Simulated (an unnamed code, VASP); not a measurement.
# One calculation of HC12, two programs

```
C H
1.0
     4.88927    0.00000    0.00000
    -2.44463    6.77393    0.00000
     0.00000    0.00000   22.76841
C H
24 2
Direct
  0.40208 0.30416 0.17568
  0.40208 0.80416 0.17568
  0.90208 0.30416 0.17568
  0.90208 0.80416 0.17568
  0.16304 0.32608 0.20598
  0.16304 0.82608 0.20598
  0.66304 0.32608 0.20598
  0.66304 0.82608 0.20598
  0.18464 0.36928 0.26663
  0.18464 0.86928 0.26663
  0.68464 0.36928 0.26663
  0.68464 0.86928 0.26663
  0.44616 0.39233 0.29605
  0.44616 0.89233 0.29605
  0.94616 0.39233 0.29605
  0.94616 0.89233 0.29605
  0.47156 0.44313 0.35911
  0.47156 0.94313 0.35911
  0.97156 0.44313 0.35911
  0.97156 0.94313 0.35911
  0.23270 0.46540 0.38511
  0.23270 0.96540 0.38511
  0.73270 0.46540 0.38511
  0.73270 0.96540 0.38511
  0.23270 0.88341 0.51687
  0.23270 0.04740 0.51687
```

Alike in both runs: task single point; functional LDA; k mesh 6 × 4 × 1; occupations gaussian, width 0.05 eV; no spin polarisation.

|  | VASP | unnamed code |
| --- | --- | --- |
| version | VASP 6.6.1 | unnamed code |
| potentials or method | VASP PAW LDA potentials, release 64 (C, H), cutoff 520 eV | scalar-relativistic, plane waves, PAW |
| valence electrons in the cell | 98 | 98 |

The unnamed code gave:

```
gap on the k mesh at the Fermi level (eV) : none
rms of the force components (eV/Å)        : 1.198
```

Question: Which values does VASP return?

Answer: gap on the k mesh at the Fermi level (eV): none; rms of the force components (eV/Å): 1.194.

LDA's correlation is that of Perdew and Zunger in VASP and of Perdew and Wang (1992) in the unnamed code. Atom by atom the forces differ by 0.022 eV/Å (rms over components). A gap of «none» marks a metal or a gap that the smearing closes.

Run times:

|  | VASP | unnamed code |
| --- | --- | --- |
| wall time | not given | 79 s |
| run on | 1 core | 2 threads |
| processor | Intel Xeon Platinum 8259CL (Skylake/Cascade Lake) | Arm Neoverse N1 |
| launch command | `mpirun -np 1 vasp_std > vasp.out` | `dft run input.yaml --threads 2 --pin off --max-ram 6144MiB --backend cpu --events-out ev --progress --plain --runs-dir out` |

Each run was timed once on a shared host, so it is rough. A time includes anything else that the run computed. The unnamed code was a development build. These times show the scale of the cost.
